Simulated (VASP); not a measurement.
# YN (Fm-3m) in VASP: settings compared, part 3 of 3

VASP 6.6.1.

## 6. Overview

| level | smearing | gap on the mesh (eV) | pressure (GPa) |
| --- | --- | --- | --- |
| PBE | gaussian 0.029 eV | 0.23 | 2.7 |
| PBE | gaussian 0.03 eV | 0.23 | 2.7 |
| PBEsol | fermi-dirac 0.05 eV | 0.16 | -2.3 |

Alike in all rows: task single point; potentials or basis VASP PAW PBE potentials, release 64 (Y_sv, N); no spin polarisation; cell as given; k mesh 9 × 9 × 9; cutoff (eV) 600.

On the cell as given the gap runs from 0.16 eV (PBEsol) to 0.23 eV (PBE). The pressure there spans -2.3 GPa (PBEsol) to 2.7 GPa (PBE); a positive pressure means that this level wants a larger cell, a negative one a smaller.

Caveats: an odd mesh through Γ misses points on the zone boundary, where band edges can lie; the PAW data sets were made with another functional, which shifts forces and pressure a little (at least some runs).

Total energies depend on the potentials used, so only differences within one code and one set of settings carry meaning.

Wall times with 2 atoms in the input: PBEsol single point (2 runs), 26 s each on one MPI rank of Intel Xeon Platinum 8259CL (Skylake/Cascade Lake); PBE single point (2 runs), 26 to 28 s each on one MPI rank of AMD EPYC 7R13 (Zen 3). Each time covers all that its run computed. The hosts were shared, so the times are rough.
